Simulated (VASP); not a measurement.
Wanted: the native input for a VASP 6.6.1 run.

```yaml
Task: single point
Functional: PBE
Potentials_or_basis: VASP PAW PBE potentials, release 64 (Nd_3, Sc_sv, Cl), 4f in core
Cutoff: 500 eV
k_mesh: 6 × 6 × 4
Occupations: gaussian, width 0.1 eV
Spin: no spin polarisation
Dipole_correction: no
Further_INCAR_settings: ALGO = Normal; EDIFF = 1e-06; NBANDS = 32
```

The structure of Nd2ScCl2 lies in POSCAR:

```
Nd2ScCl2
1.0
    5.9397075365      0.0000000000      0.0000000000
    0.0000000000      5.9397075365      0.0000000000
    0.0000000000      0.0000000000      9.1276390094
Nd Sc Cl
2 1 2
Direct
    0.0000000000      0.5000000000      0.0000000000
    0.5000000000      0.0000000000      0.0000000000
    0.5000000000      0.5000000000      0.0000000000
    0.5000000000      0.5000000000      0.7382006544
    0.5000000000      0.5000000000      0.2617993456
```

The input as run:

INCAR

```
SYSTEM = Nd2ScCl2
PREC = Accurate
ENCUT = 500
EDIFF = 1E-6
ISMEAR = 0
SIGMA = 0.1
LREAL = .False.
LASPH = .True.
NELM = 200
ALGO = Normal
ISIF = 2
LWAVE = .False.
LCHARG = .False.
GGA = PE
NBANDS = 32
GGA_COMPAT = .False.
LMAXMIX = 6
```

KPOINTS

```
regular mesh
0
Gamma
  6 6 4
  0 0 0
```

Potentials or basis: VASP PAW PBE potentials, release 64 (Nd_3, Sc_sv, Cl), 4f in core.

Launch:

```bash
$ cat potpaw_PBE.64/Nd_3/POTCAR potpaw_PBE.64/Sc_sv/POTCAR potpaw_PBE.64/Cl/POTCAR > POTCAR
$ mpirun -np 1 vasp_std > vasp.out
```

It gave:

```json
{
  "Pressure": "0.0 GPa",
  "Largest force": "0.029 eV/Å",
  "Band gap on the k mesh": "zero (an odd number of electrons rules out a gap without spin polarisation)"
}
```

Caveat: spin-orbit coupling is left out, which moves the levels of the heavy elements; this functional lacks dispersion, which binds layers or chains, so the pressure and a relaxed spacing across them are unreliable; the 4f electrons are frozen in the core, so they carry no moment and show no levels; the run has no spin polarisation.

It took 3.1 min on 1 thread of Intel(R) Xeon(R) 6975P-C (Granite Rapids) (shared host), peak memory 0.59 GiB.
